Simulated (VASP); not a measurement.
A run of VASP 6.6.1:

File INCAR:

```
ALGO = Normal
EDIFF = 1E-6
ENCUT = 500
GGA = PE
GGA_COMPAT = False
ISIF = 2
ISMEAR = 0
LASPH = True
LCHARG = False
LREAL = False
LWAVE = False
NBANDS = 44
NELM = 120
PREC = Accurate
SIGMA = 0.2
```

Contents of KPOINTS:

```
k-points
0
Gamma
  4 4 4
```

POSCAR

```
Sc6As
1.0
    0.0000000000      4.3687283191      4.3687283191
    4.3687283191      0.0000000000      4.3687283191
    4.3687283191      4.3687283191      0.0000000000
Sc As
6 1
Direct
    0.5000000000      0.5000000000      0.0000000000
    0.5000000000      0.0000000000      0.5000000000
    0.0000000000      0.0000000000      0.5000000000
    0.0000000000      0.5000000000      0.0000000000
    0.0000000000      0.5000000000      0.5000000000
    0.5000000000      0.0000000000      0.0000000000
    0.0000000000      0.0000000000      0.0000000000
```

Potentials or basis: VASP PAW PBE potentials, release 64 (Sc_sv, As).

Run with:

```sh
$ cat potpaw_PBE.64/Sc_sv/POTCAR potpaw_PBE.64/As/POTCAR > POTCAR
$ mpirun -np 1 vasp_std > vasp.out
```

Hardware: 1 thread of Intel Xeon 8481C, on a shared host.

**Question.** Estimate the wall time of this run.

**Answer.** It took 79 s on 1 thread of Intel Xeon 8481C (shared host), peak memory 0.33 GiB. Counts: scf iterations 13, k points 8.
